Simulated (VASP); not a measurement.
# Ge (Fd-3m) in VASP: notebook

The runs below take Ge through single point, with r2SCAN.

Program: VASP 6.6.1. These are calculated values, not measurements. Logs are shortened: lines on timing, memory, paths and dates and some standing lists are left out, and cuts for length are marked.

### Step 1. The cell of the first run

The structure is cubic, space group Fd-3m (No. 227). Conventional cell: a = 5.730 Å, b = 5.730 Å, c = 5.730 Å, α = 90.00°, β = 90.00°, γ = 90.00°. Ge (site symmetry -43m) has 4 Ge at 2.48 Å within 3.3 Å.

### Step 2. Single point, r2SCAN (23.52 Å³/atom)

POSCAR reads:

```
Ge
1.0
    0.0000000000      2.8649631192      2.8649631192
    2.8649631192      0.0000000000      2.8649631192
    2.8649631192      2.8649631192      0.0000000000
Ge
2
Direct
    0.0000000000      0.0000000000      0.0000000000
    0.2500000000      0.2500000000      0.2500000000
```

INCAR.step1 reads:

```
SYSTEM = Ge
ALGO = Normal ; EDIFF = 1E-5
ENCUT = 550 ; GGA = PE
GGA_COMPAT = .False. ; ISMEAR = -1
LASPH = .True. ; LCHARG = .False.
LREAL = .False. ; LWAVE = .True.
NBANDS = 21 ; NELM = 120
PREC = Accurate ; SIGMA = 0.02
```

INCAR.step2 reads:

```
SYSTEM = Ge
ALGO = Normal ; EDIFF = 1E-6
ENCUT = 550 ; GGA_COMPAT = .False.
ISIF = 2 ; ISMEAR = -1
ISTART = 1 ; LASPH = .True.
LCHARG = .False. ; LMIXTAU = .True.
LREAL = .False. ; LWAVE = .False.
METAGGA = R2SCAN ; NBANDS = 21
NELM = 120 ; PREC = Accurate
SIGMA = 0.02
```

KPOINTS reads:

```
k-points
0
Gamma
  6 6 6
  0 0 0
```

Potentials or basis: VASP PAW PBE potentials, release 64 (Ge_d).

On the command line:

```sh
$ cat potpaw_PBE.64/Ge_d/POTCAR > POTCAR
$ cp INCAR.step1 INCAR
$ mpirun -np 1 vasp_std > vasp.out
$ cp INCAR.step2 INCAR
$ mpirun -np 1 vasp_std > vasp.out
```

OUTCAR:

```text
SYSTEM = Ge
   EDIFF = 1E-6
   ENCUT = 550
   ISIF = 2
   ISMEAR = -1
   ISTART = 1
   LASPH = .True.
   LREAL = .False.
   METAGGA = R2SCAN
   NELM = 120
   PREC = Accurate

 ion  position               nearest neighbor table
   1  0.000  0.000  0.000-   2 2.48   2 2.48   2 2.48   2 2.48
   2  0.250  0.250  0.250-   1 2.48   1 2.48   1 2.48   1 2.48

  LATTYP: Found a face centered cubic cell.
 ALAT       =     5.7299262384

  Lattice vectors:

 A1 = (   0.0000000000,   2.8649631192,   2.8649631192)
 A2 = (   2.8649631192,   0.0000000000,   2.8649631192)
 A3 = (   2.8649631192,   2.8649631192,   0.0000000000)

Analysis of symmetry for initial positions (statically):
=====================================================================
 Subroutine PRICEL returns:
 Original cell was already a primitive cell.

 Routine SETGRP: Setting up the symmetry group for a
 face centered cubic supercell.

 Subroutine GETGRP returns: Found 48 space group operations
 (whereof 24 operations were pure point group operations)
 out of a pool of 48 trial point group operations.

The static configuration has the point symmetry T_d .
 The point group associated with its full space group is O_h .

Analysis of symmetry for dynamics (positions and initial velocities):
=====================================================================
 Subroutine PRICEL returns:
 Original cell was already a primitive cell.

 Routine SETGRP: Setting up the symmetry group for a
 face centered cubic supercell.

 Subroutine GETGRP returns: Found 48 space group operations
 (whereof 24 operations were pure point group operations)
 out of a pool of 48 trial point group operations.

The dynamic configuration has the point symmetry T_d .
 The point group associated with its full space group is O_h .

 Subroutine INISYM returns: Found 48 space group operations
 (whereof 24 operations are pure point group operations),
 and found     1 'primitive' translations

----------------------------------------------------------------------------------------

                                     Primitive cell

  volume of cell :      47.0313

  direct lattice vectors                    reciprocal lattice vectors
     0.000000000  2.864963119  2.864963119    -0.174522316  0.174522316  0.174522316
     2.864963119  0.000000000  2.864963119     0.174522316 -0.174522316  0.174522316
     2.864963119  2.864963119  0.000000000     0.174522316  0.174522316 -0.174522316

  length of vectors
[... 69 lines left out ...]
   LSORBIT =      F    spin-orbit coupling
   LASPH  =      T    aspherical Exc in radial PAW
   ENCUT  =  550.0 eV  40.42 Ry    6.36 a.u.   7.75  7.75  7.75*2*pi/ulx,y,z
   NELM   =    120;   NELMIN=  2; NELMDL=  0     # of ELM steps
   EDIFF  = 0.1E-05   stopping-criterion for ELM
   LREAL  =      F    real-space projection
   EDIFFG = 0.1E-04   stopping-criterion for IOM
   NSW    =      0    number of steps for IOM
   IBRION =     -1    ionic relax: 0-MD 1-quasi-New 2-CG
   NFREE  =      0    steps in history (QN), initial steepest desc. (CG)
   ISIF   =      2    stress and relaxation
   ISYM   =      2    0-nonsym 1-usesym 2-fastsym
   POTIM  = 0.5000    time-step for ionic-motion
   TEBEG  =    0.0;   TEEND  =   0.0 temperature during run
   PSTRESS=    0.0 pullay stress
   NELECT =      28.0000    total number of electrons
   NUPDOWN=      -1.0000    fix difference up-down
   EMIN   =  10.00;   EMAX   =-10.00  energy-range for DOS
   EFERMI =   0.00;   METHOD = LEGACY
   ISMEAR =    -1;   SIGMA  =   0.02  broadening in eV -4-tet -1-fermi 0-gaus
   EFERMI_NEDOS =   21; number of points for ismear=-14 and -15
   IALGO  =     38    algorithm
   IMIX   =      4    mixing-type and parameters
     AMIX     =   0.40;   BMIX     =  1.00
     AMIX_MAG =   1.60;   BMIX_MAG =  1.00
  volume/ion in A,a.u.               =      23.52       158.69
  Fermi-wavevector in a.u.,A,eV,Ry     =   1.377205  2.602539 25.806069  1.896693
  Thomas-Fermi vector in A             =   2.502379
   LORBIT       =      0    0 simple, 1 ext, 2 COOP (PROOUT), +10 PAW based schemes
   METAGGA = R2SCAN    functional components
   LHFCALC =     F    Hartree Fock is set to
   AEXX    =    0.0000 exact exchange contribution
   IVDW    =     0    specifies the selected vdW correction
   LEPSILON=     F    determine dielectric tensor
   LRPA    =     F    only Hartree local field effects (RPA)
 non-spin polarized calculation
  energy-cutoff  :      550.00
  volume of cell :       47.03
 maximum number of plane-waves:      1411
   NGX = 15   NGY = 15   NGZ = 15

 number of electron      28.0000027 magnetization

 Free energy of the ion-electron system (eV)
  ---------------------------------------------------
  ext. energy  EPLUGINS =         0.00000000
  ---------------------------------------------------
  free energy    TOTEN  =       -27.69764225 eV

  energy without entropy =      -27.69729525  energy(sigma->0) =      -27.69746875

 E-fermi :   4.4792     XC(G=0): -10.6174

 val. band max:        4.4423170278   @ k =   0.0000   0.0000   0.0000
 cond. band min:       4.4864426526   @ k =   0.0000   0.0000   0.0000
 fundamental gap:      0.0441256248
 Fermi energy:         4.4791737793

 k-point     1 :       0.0000    0.0000    0.0000
  band No.  band energies     occupation
      1     -20.9985      2.00000
      2     -20.9985      2.00000
      3     -20.9985      2.00000
      4     -20.9623      2.00000
      5     -20.9623      2.00000
      6     -20.7648      2.00000
[... 373 lines left out ...]
     20      15.8217      0.00000
     21      17.8450      0.00000

------------------------ aborting loop because EDIFF is reached ----------------------------------------

  FORCE on cell =-STRESS in cart. coord.  units (eV):
  Direction    XX          YY          ZZ          XY          YZ          ZX
  --------------------------------------------------------------------------------------
  -------------------------------------------------------------------------------------
  Total       -0.5368481     -0.5368481     -0.5368481     -0.0000000      0.0000000     -0.0000000
  in kB      -18.2883662    -18.2883662    -18.2883662     -0.0000000      0.0000000     -0.0000000
  external PRESSURE =     -18.2883662 kB  Pullay stress =       0.0000000 kB

 VOLUME and BASIS-vectors are now :
 -----------------------------------------------------------------------------
  energy-cutoff  :      550.00
  volume of cell :       47.03
      direct lattice vectors                 reciprocal lattice vectors
     0.000000000  2.864963119  2.864963119    -0.174522316  0.174522316  0.174522316
     2.864963119  0.000000000  2.864963119     0.174522316 -0.174522316  0.174522316
     2.864963119  2.864963119  0.000000000     0.174522316  0.174522316 -0.174522316

 POSITION                                       TOTAL-FORCE (eV/Angst)
 -----------------------------------------------------------------------------------
      0.00000      0.00000      0.00000        -0.000000     -0.000000      0.000000
      1.43248      1.43248      1.43248         0.000000      0.000000      0.000000
 -----------------------------------------------------------------------------------
    total drift:                               -0.000000      0.000000      0.000000

  FREE ENERGIE OF THE ION-ELECTRON SYSTEM (eV)
  ---------------------------------------------------
  free  energy   TOTEN  =       -27.6976422486 eV

  energy  without entropy=      -27.6972952511  energy(sigma->0) =      -27.69746875
```

OSZICAR.step1:

```text
N       E                     dE             d eps       ncg     rms          rms(c)
DAV:   1     0.197368221683E+03    0.19737E+03   -0.14942E+04   766   0.372E+03
DAV:   2     0.204575238188E+02   -0.17691E+03   -0.17069E+03   672   0.653E+02
DAV:   3    -0.809832860455E+01   -0.28556E+02   -0.28393E+02   777   0.148E+02
DAV:   4    -0.905307757222E+01   -0.95475E+00   -0.95421E+00   757   0.317E+01
DAV:   5    -0.906929976200E+01   -0.16222E-01   -0.16222E-01   752   0.458E+00    0.306E+00
DAV:   6    -0.901654395538E+01    0.52756E-01   -0.20827E-02   773   0.147E+00    0.182E+00
DAV:   7    -0.898882478938E+01    0.27719E-01   -0.45323E-02   747   0.197E+00    0.148E-01
DAV:   8    -0.899060392387E+01   -0.17791E-02   -0.60013E-03   747   0.978E-01    0.436E-02
DAV:   9    -0.899079014622E+01   -0.18622E-03   -0.25146E-04   762   0.212E-01    0.158E-02
DAV:  10    -0.899081522583E+01   -0.25080E-04   -0.45853E-05   624   0.735E-02    0.611E-03
DAV:  11    -0.899081748141E+01   -0.22556E-05   -0.91391E-06   539   0.514E-02
   1 F= -.89908175E+01 E0= -.89905654E+01  d E =-.504184E-03
```

Run time: 65 s. Hardware: 1 thread of Intel Xeon 8481C, shared host; peak memory 0.18 GiB.

Results:

```
Free energy            : -27.6976 eV
Pressure               : -1.8 GPa
Band gap on the k mesh : 0.04 eV
```

Caveat: the PAW data sets were made with another functional, which shifts forces and pressure a little. A k mesh can miss the band edges.

### Step 3. Single point, r2SCAN (21.46 Å³/atom)

This run uses another cell than the first one, of 21.46 Å³/atom.

POSCAR reads:

```
Ge
1.0
    0.0000000000      2.7789618107      2.7789618107
    2.7789618107      0.0000000000      2.7789618107
    2.7789618107      2.7789618107      0.0000000000
Ge
2
Direct
    0.0000000000      0.0000000000      0.0000000000
    0.2500000000      0.2500000000      0.2500000000
```

INCAR.step1 reads:

```
SYSTEM = Ge
ALGO = Normal ; EDIFF = 1E-5
ENCUT = 550 ; GGA = PE
GGA_COMPAT = .FALSE. ; ISMEAR = -1
LASPH = .TRUE. ; LCHARG = .FALSE.
LREAL = .FALSE. ; LWAVE = .TRUE.
NBANDS = 21 ; NELM = 120
PREC = Accurate ; SIGMA = 0.02
```

INCAR.step2 reads:

```
SYSTEM = Ge
ALGO = Normal ; EDIFF = 1E-6
ENCUT = 550 ; GGA_COMPAT = .FALSE.
ISIF = 2 ; ISMEAR = -1
ISTART = 1 ; LASPH = .TRUE.
LCHARG = .FALSE. ; LMIXTAU = .TRUE.
LREAL = .FALSE. ; LWAVE = .FALSE.
METAGGA = R2SCAN ; NBANDS = 21
NELM = 120 ; PREC = Accurate
SIGMA = 0.02
```

KPOINTS reads:

```
k-points
0
G
  6 6 6
  0 0 0
```

Potentials or basis: VASP PAW PBE potentials, release 64 (Ge_d).

On the command line:

```sh
$ cat potpaw_PBE.64/Ge_d/POTCAR > POTCAR
$ cp INCAR.step1 INCAR
$ mpirun -np 1 vasp_std > vasp.out
$ cp INCAR.step2 INCAR
$ mpirun -np 1 vasp_std > vasp.out
```

OUTCAR:

```text
SYSTEM = Ge
   EDIFF = 1E-6
   ENCUT = 550
   ISIF = 2
   ISMEAR = -1
   ISTART = 1
   LASPH = .TRUE.
   LREAL = .FALSE.
   METAGGA = R2SCAN
   NELM = 120
   PREC = Accurate

 ion  position               nearest neighbor table
   1  0.000  0.000  0.000-   2 2.41   2 2.41   2 2.41   2 2.41
   2  0.250  0.250  0.250-   1 2.41   1 2.41   1 2.41   1 2.41

  LATTYP: Found a face centered cubic cell.
 ALAT       =     5.5579236214

  Lattice vectors:

 A1 = (   0.0000000000,   2.7789618107,   2.7789618107)
[... 561 lines left out ...]

  FORCE on cell =-STRESS in cart. coord.  units (eV):
  Direction    XX          YY          ZZ          XY          YZ          ZX
  --------------------------------------------------------------------------------------
  -------------------------------------------------------------------------------------
  Total        1.4045976      1.4045976      1.4045976     -0.0000000     -0.0000000     -0.0000000
  in kB       52.4305921     52.4305921     52.4305921     -0.0000000     -0.0000000     -0.0000000
  external PRESSURE =      52.4305921 kB  Pullay stress =       0.0000000 kB

 VOLUME and BASIS-vectors are now :
 -----------------------------------------------------------------------------
  energy-cutoff  :      550.00
  volume of cell :       42.92
      direct lattice vectors                 reciprocal lattice vectors
     0.000000000  2.778961811  2.778961811    -0.179923307  0.179923307  0.179923307
     2.778961811  0.000000000  2.778961811     0.179923307 -0.179923307  0.179923307
     2.778961811  2.778961811  0.000000000     0.179923307  0.179923307 -0.179923307

 POSITION                                       TOTAL-FORCE (eV/Angst)
 -----------------------------------------------------------------------------------
      0.00000      0.00000      0.00000         0.000000      0.000000      0.000000
      1.38948      1.38948      1.38948        -0.000000     -0.000000     -0.000000
 -----------------------------------------------------------------------------------
    total drift:                                0.000000      0.000000      0.000000

  FREE ENERGIE OF THE ION-ELECTRON SYSTEM (eV)
  ---------------------------------------------------
  free  energy   TOTEN  =       -27.6631336898 eV

  energy  without entropy=      -27.6631336863  energy(sigma->0) =      -27.66313369
```

OSZICAR.step1:

```text
N       E                     dE             d eps       ncg     rms          rms(c)
DAV:   1     0.189730271162E+03    0.18973E+03   -0.14816E+04   780   0.383E+03
DAV:   2     0.190574007859E+02   -0.17067E+03   -0.16510E+03   672   0.654E+02
DAV:   3    -0.810783515454E+01   -0.27165E+02   -0.26910E+02   762   0.145E+02
DAV:   4    -0.897592401068E+01   -0.86809E+00   -0.86754E+00   787   0.305E+01
DAV:   5    -0.898978160825E+01   -0.13858E-01   -0.13857E-01   735   0.416E+00    0.347E+00
DAV:   6    -0.891663124267E+01    0.73150E-01   -0.24907E-02   772   0.138E+00    0.206E+00
DAV:   7    -0.887932631513E+01    0.37305E-01   -0.57728E-02   826   0.201E+00    0.154E-01
DAV:   8    -0.888120408236E+01   -0.18778E-02   -0.60227E-03   737   0.845E-01    0.451E-02
DAV:   9    -0.888134686820E+01   -0.14279E-03   -0.20538E-04   775   0.177E-01    0.153E-02
DAV:  10    -0.888135645320E+01   -0.95850E-05   -0.23181E-05   619   0.654E-02
   1 F= -.88813565E+01 E0= -.88813555E+01  d E =-.187878E-05
```

Run time: 38 s. Hardware: 1 thread of Intel Xeon 8481C, shared host; peak memory 0.17 GiB.

What came out:

| Quantity | Value |
| --- | --- |
| Free energy | -27.6631 eV |
| Pressure | 5.2 GPa |
| Band gap on the k mesh | 0.63 eV (least direct gap 0.93 eV) |

Caveat: the cell stands under pressure; the PAW data sets were made with another functional, which shifts forces and pressure a little. A k mesh can miss the band edges.
